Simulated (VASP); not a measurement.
# SiS2 (P-3m1) in VASP: further runs

The runs below take SiS2 through G0W0 quasiparticle levels, with PBE, LDA.

All numbers are computed with VASP 6.6.1; they aren't measurements. Logs are shortened: lines on timing, memory, paths and dates and some standing lists are left out, and cuts for length are marked.

### 1 The cell of the first run

It takes space group P-3m1 (No. 164, trigonal). Conventional cell: a = 3.281 Å, b = 3.281 Å, c = 5.893 Å, α = 90.00°, β = 90.00°, γ = 120.00°. Within 3.0 Å of Si (site symmetry -3m) lie 6 S at 2.31 Å. S (site symmetry 3m) has 3 Si at 2.31 Å within 3.0 Å.

### 2 G0W0 quasiparticle levels, PBE

Contents of POSCAR:

```
SiS2
1.0
    3.2811377203      0.0000000000      0.0000000000
   -1.6405688601      2.8415486191      0.0000000000
    0.0000000000      0.0000000000      5.8925371536
Si S
1 2
Direct
    0.0000000000      0.0000000000      0.0000000000
    0.3333333333      0.6666666667      0.2228893834
    0.6666666667      0.3333333333      0.7771106166
```

Contents of INCAR.step1:

```
  PREC = Accurate
  ENCUT = 500
  EDIFF = 1E-8
  ISMEAR = 0
  SIGMA = 0.01
  LREAL = False
  LASPH = True
  NELM = 80
  ALGO = Normal
  LWAVE = True
  LCHARG = False
  GGA = PE
```

Contents of INCAR.step2:

```
  PREC = Accurate
  ENCUT = 500
  EDIFF = 1E-8
  ISMEAR = 0
  SIGMA = 0.01
  LREAL = False
  LASPH = True
  NELM = 1
  ALGO = Exact
  LWAVE = True
  LCHARG = False
  GGA = PE
  NBANDS = 214
  LOPTICS = True
  ISTART = 1
```

Contents of INCAR.step3:

```
  PREC = Accurate
  ENCUT = 500
  EDIFF = 1E-8
  ISMEAR = 0
  SIGMA = 0.01
  LREAL = False
  LASPH = True
  ALGO = EVGW0
  LWAVE = False
  LCHARG = False
  GGA = PE
  NELMGW = 1
  NBANDS = 214
  ENCUTGW = 140.0
  NOMEGA = 96
  PRECFOCK = Fast
  ISTART = 1
  NBANDSGW = 16
  OMEGAMAX = 20
```

Contents of KPOINTS:

```
Automatic mesh
0
Gamma
  6 6 2
```

Potentials or basis: VASP PAW PBE potentials, release 64 (Si_GW, S_GW).

Started as:

```sh
> cat potpaw_PBE.64/Si_GW/POTCAR potpaw_PBE.64/S_GW/POTCAR > POTCAR
> cp INCAR.step1 INCAR
> mpirun -np 1 vasp_std > vasp.out
> cp INCAR.step2 INCAR
> mpirun -np 1 vasp_std > vasp.out
> cp INCAR.step3 INCAR
> mpirun -np 1 vasp_std > vasp.out
```

OUTCAR:

```text
PREC = Accurate
   ENCUT = 500
   EDIFF = 1E-8
   ISMEAR = 0
   LREAL = False
   LASPH = True
   GGA = PE
   NELMGW = 1
   ENCUTGW = 140.0
   PRECFOCK = Fast
   ISTART = 1

 ion  position               nearest neighbor table
   1  0.000  0.000  0.000-   2 2.31   3 2.31   2 2.31   3 2.31   3 2.31   2 2.31
   2  0.333  0.667  0.223-   1 2.31   1 2.31   1 2.31
   3  0.667  0.333  0.777-   1 2.31   1 2.31   1 2.31

  LATTYP: Found a hexagonal cell.
 ALAT       =     3.2811377203
 C/A-ratio  =     1.7958822993

  Lattice vectors:

 A1 = (   3.2811377203,   0.0000000000,   0.0000000000)
 A2 = (  -1.6405688601,   2.8415486191,   0.0000000000)
 A3 = (   0.0000000000,   0.0000000000,   5.8925371536)

Analysis of symmetry for initial positions (statically):
=====================================================================
 Subroutine PRICEL returns:
 Original cell was already a primitive cell.

 Routine SETGRP: Setting up the symmetry group for a
 hexagonal supercell.

 Subroutine GETGRP returns: Found 12 space group operations
 (whereof 12 operations were pure point group operations)
 out of a pool of 24 trial point group operations.

The static configuration has the point symmetry D_3d.

Analysis of symmetry for dynamics (positions and initial velocities):
=====================================================================
 Subroutine PRICEL returns:
 Original cell was already a primitive cell.

 Routine SETGRP: Setting up the symmetry group for a
 hexagonal supercell.

 Subroutine GETGRP returns: Found 12 space group operations
 (whereof 12 operations were pure point group operations)
 out of a pool of 24 trial point group operations.

The dynamic configuration has the point symmetry D_3d.

 Subroutine INISYM returns: Found 12 space group operations
 (whereof 12 operations are pure point group operations),
 and found     1 'primitive' translations

----------------------------------------------------------------------------------------

                                     Primitive cell

  volume of cell :      54.9391

  direct lattice vectors                    reciprocal lattice vectors
     3.281137720  0.000000000  0.000000000     0.304772334  0.175960389  0.000000000
    -1.640568860  2.841548619  0.000000000     0.000000000  0.351920778  0.000000000
     0.000000000  0.000000000  5.892537154     0.000000000  0.000000000  0.169706185

  length of vectors
     3.281137720  3.281137720  5.892537154     0.351920778  0.351920778  0.169706185

  position of ions in fractional coordinates (direct lattice)
     0.000000000  0.000000000  0.000000000
     0.333333333  0.666666667  0.222889383
     0.666666667  0.333333333  0.777110617

  ion indices of the primitive-cell ions
   primitive index   ion index
                 1           1
                 2           2
                 3           3

----------------------------------------------------------------------------------------

 KPOINTS: Automatic mesh

Automatic generation of k-mesh.
 Grid dimensions read from file:
 generate k-points for:    6    6    2

 Generating k-lattice:

  Cartesian coordinates                     Fractional coordinates (reciprocal lattice)
     0.050795389  0.029326731  0.000000000     0.166666667 -0.000000000  0.000000000
     0.000000000  0.058653463  0.000000000     0.000000000  0.166666667  0.000000000
     0.000000000  0.000000000  0.084853092     0.000000000  0.000000000  0.500000000

  Length of vectors
     0.058653463  0.058653463  0.084853092

  Shift w.r.t. Gamma in fractional coordinates (k-lattice)
     0.000000000  0.000000000  0.000000000

 Subroutine IBZKPT returns following result:
 ===========================================

 Found     14 irreducible k-points:

 Following reciprocal coordinates:
            Coordinates               Weight
  0.000000  0.000000  0.000000      1.000000
  0.166667  0.000000  0.000000      6.000000
  0.333333  0.000000  0.000000      6.000000
  0.500000  0.000000  0.000000      3.000000
  0.166667  0.166667  0.000000      6.000000
  0.333333  0.166667  0.000000     12.000000
  0.333333  0.333333  0.000000      2.000000
  0.000000  0.000000  0.500000      1.000000
  0.166667  0.000000  0.500000      6.000000
  0.333333  0.000000  0.500000      6.000000
  0.500000  0.000000  0.500000      3.000000
  0.166667  0.166667  0.500000      6.000000
  0.333333  0.166667  0.500000     12.000000
  0.333333  0.333333  0.500000      2.000000
   k-points           NKPTS =     14   k-points in BZ     NKDIM =     72   number of bands    NBANDS=    214
   number of dos      NEDOS =    301   number of ions     NIONS =      3
   total plane-waves  NPLWV =  27648
   dimension x,y,z NGX =    24 NGY =   24 NGZ =   48
   dimension x,y,z NGXF=    48 NGYF=   48 NGZF=   96
   ions per type =               1   2
   NGX,Y,Z   is equivalent  to a cutoff of  12.16, 12.16, 13.54 a.u.
   NGXF,Y,Z  is equivalent  to a cutoff of  24.32, 24.32, 27.08 a.u.
 SYSTEM =  unknown system
   PREC   = accura    normal or accurate (medium, high low for compatibility)
   ISTART =      1    job   : 0-new  1-cont  2-samecut
   ICHARG =      0    charge: 1-file 2-atom 10-const
   ISPIN  =      1    spin polarized calculation?
   LNONCOLLINEAR =      F non collinear calculations
   LSORBIT =      F    spin-orbit coupling
   LASPH  =      T    aspherical Exc in radial PAW
   ENCUT  =  500.0 eV  36.75 Ry    6.06 a.u.   5.98  5.98 10.74*2*pi/ulx,y,z
   NELM   =     60;   NELMIN=  2; NELMDL=  0     # of ELM steps
   EDIFF  = 0.1E-07   stopping-criterion for ELM
   LREAL  =      F    real-space projection
   EDIFFG = 0.1E-06   stopping-criterion for IOM
   NSW    =      0    number of steps for IOM
   IBRION =     -1    ionic relax: 0-MD 1-quasi-New 2-CG
   NFREE  =      0    steps in history (QN), initial steepest desc. (CG)
   ISIF   =      0    stress and relaxation
   ISYM   =      3    0-nonsym 1-usesym 2-fastsym
   POTIM  = 0.5000    time-step for ionic-motion
   TEBEG  =    0.0;   TEEND  =   0.0 temperature during run
   PSTRESS=    0.0 pullay stress
   NELECT =      16.0000    total number of electrons
   NUPDOWN=      -1.0000    fix difference up-down
   EMIN   =  10.00;   EMAX   =-10.00  energy-range for DOS
   EFERMI =   0.00;   METHOD = LEGACY
   ISMEAR =     0;   SIGMA  =   0.01  broadening in eV -4-tet -1-fermi 0-gaus
   EFERMI_NEDOS =   21; number of points for ismear=-14 and -15
   IALGO  =     38    algorithm
   IMIX   =      4    mixing-type and parameters
     AMIX     =   0.40;   BMIX     =  1.00
     AMIX_MAG =   1.60;   BMIX_MAG =  1.00
  volume/ion in A,a.u.               =      18.31       123.58
  Fermi-wavevector in a.u.,A,eV,Ry     =   1.085144  2.050626 16.021382  1.177538
  Thomas-Fermi vector in A             =   2.221251
   LORBIT       =      0    0 simple, 1 ext, 2 COOP (PROOUT), +10 PAW based schemes
   GGA     = PE    functional components
   LHFCALC =     T    Hartree Fock is set to
   PRECFOCK=fast      Normal, Fast or Accurate (Low or Medium for compatibility)
   ENCUT4O =  -1.0   cutoff for four orbital integrals eV
   NKREDX  =     1    reduce k-point grid by
   NKREDY  =     1    reduce k-point grid by
   NKREDZ  =     1    reduce k-point grid by
   AEXX    =    1.0000 exact exchange contribution
   HFSCREEN=    0.0000 screening length (either q_TF or 0.3 A-1)
   HFSCREENC=   0.0000 screening length for correlation (either q_TF or 0.3 A-1)
   ENCUTFOCK=  -1.0 apply spherical cutoff to Coloumb kernel
   IVDW    =     0    specifies the selected vdW correction
   LEPSILON=     F    determine dielectric tensor
   LRPA    =     F    only Hartree local field effects (RPA)
   LRPAFORCE           =     F    calculate RPA forces
   ENCUTGW             = 140.0    cutoff for response function in eV
   ENCUTGWSOFT         = 112.0    soft cutoff for Coulomb kernel in GW response function in eV
   ENCUTLF             =  -1.0    cutoff for local field effects
   NELMGW              =     1    number of iterations in solving QP/BSE equation
   NELMHF              =     1    number of iterations in the inner HF iteration
   NKREDLFX            =     1    NKREDLFY  =   1   NKREDLFZ  =   1
 non-spin polarized calculation
 Gauss-broadening in eV      SIGMA  =   0.01
  energy-cutoff  :      500.00
  volume of cell :       54.94
 maximum number of plane-waves:      1404
 NGX is ok and might be reduce to    24
  NGX = 14; NGY = 14; NGZ = 28
   NGX = 11   NGY = 11   NGZ = 21
 maximum number of plane-waves:       216
 NGX is ok and might be reduce to    14

 QP shifts <psi_nk| G(iteration)W_0 |psi_nk>: iteration 1
 for sc-GW calculations column KS-energies equals QP-energies in previous step
 and V_xc(KS)=  KS-energies - (<T + V_ion + V_H > + <T+V_H+V_ion>^1  + <V_x>^1)

 k-point   1 :       0.0000    0.0000    0.0000
  band No.  KS-energies  QP-energies   sigma(KS)   V_xc(KS)     V^pw_x(r,r')   Z            occupation Imag(sigma)

      1     -10.5638     -11.0760     -13.4905     -12.7234     -21.4473       0.6678       2.0000       1.5674
      2      -7.7425      -8.2280     -14.2036     -13.4845     -21.4199       0.6751       2.0000       1.1229
      3      -1.1353      -2.0304     -12.8727     -11.6593     -16.8784       0.7376       2.0000       0.3970
      4       4.3456       3.6874     -14.4954     -13.6327     -16.0398       0.7630       2.0000       0.0327
      5       4.3456       3.6874     -14.4954     -13.6327     -16.0398       0.7630       2.0000       0.0327
      6       4.4557       3.7386     -14.4816     -13.5480     -16.0759       0.7681       2.0000       0.0307
[... 8 lines left out ...]
     15      13.2410      13.7703     -10.6025     -11.2845      -5.5145       0.7760       0.0000      -0.1152
     16      16.0528      16.7081     -10.8197     -11.6805      -5.1617       0.7613       0.0000      -0.3272

 k-point   2 :       0.1667    0.0000    0.0000
  band No.  KS-energies  QP-energies   sigma(KS)   V_xc(KS)     V^pw_x(r,r')   Z            occupation Imag(sigma)

      1     -10.1489     -10.6626     -13.5634     -12.7899     -21.3701       0.6642       2.0000       1.4649
      2      -7.4682      -7.9593     -14.3162     -13.5899     -21.4257       0.6761       2.0000       1.0757
      3      -0.8999      -1.7631     -13.0681     -11.9054     -16.9422       0.7424       2.0000       0.3628
      4       1.6902       0.9304     -13.5915     -12.5722     -16.0015       0.7453       2.0000       0.1015
      5       3.1640       2.4306     -14.0965     -13.1267     -16.0154       0.7562       2.0000       0.0480
      6       3.2429       2.5312     -14.0072     -13.0648     -15.8899       0.7552       2.0000       0.0495
[... 8 lines left out ...]
     15      14.1083      14.6444     -10.6569     -11.3492      -5.3313       0.7744       0.0000      -0.1542
     16      14.6631      15.0458      -9.8579     -10.3467      -4.7009       0.7831       0.0000      -0.1772
[... 208 lines left out ...]
      5       0.6536      -0.1439     -13.3337     -12.2665     -16.2016       0.7473       2.0000       0.1762
      6       1.8853       1.1014     -13.6773     -12.6166     -16.2559       0.7390       2.0000       0.1003
[... 8 lines left out ...]
     15      15.4124      15.7895     -10.0283     -10.5151      -4.4528       0.7745       0.0000      -0.2212
     16      16.8645      17.3291     -11.0100     -11.6271      -5.0798       0.7528       0.0000      -0.3002

 k-point  14 :       0.3333    0.3333    0.5000
  band No.  KS-energies  QP-energies   sigma(KS)   V_xc(KS)     V^pw_x(r,r')   Z            occupation Imag(sigma)

      1      -7.0072      -7.5047     -14.6039     -13.8753     -21.4647       0.6829       2.0000       0.9615
      2      -7.0072      -7.5047     -14.6039     -13.8753     -21.4647       0.6829       2.0000       0.9615
      3      -3.3093      -4.1429     -13.0998     -11.9400     -17.3174       0.7188       2.0000       0.3875
      4      -0.1932      -1.0226     -13.1629     -12.0551     -16.4739       0.7487       2.0000       0.2602
      5      -0.1932      -1.0226     -13.1629     -12.0551     -16.4739       0.7487       2.0000       0.2602
      6       0.3440      -0.5045     -13.2775     -12.1268     -16.3425       0.7374       2.0000       0.1760
[... 8 lines left out ...]
     15      14.4992      14.9462     -10.6616     -11.2402      -5.0597       0.7725       0.0000      -0.1910
     16      14.9387      15.2831     -10.2735     -10.7173      -4.8335       0.7760       0.0000      -0.2345
```

It took 6.2 min on 1 thread of Intel Xeon 6975P-C (Granite Rapids), shared host; peak memory 0.83 GiB.

Results:

```yaml
Quasiparticle_gap: 2.42 eV
Least_direct_quasiparticle_gap: 3.01 eV
Band_gap_of_the_starting_levels_on_the_mesh: 1.40 eV
Least_direct_gap_of_the_starting_levels_on_the_mesh: 1.96 eV
```

Caveat: the k points lie up to 0.53 Å⁻¹ apart; bands, screening cutoff and mesh are small and nothing is extrapolated, so the quasiparticle values aren't converged.

(Continued in part 2 of 2.)
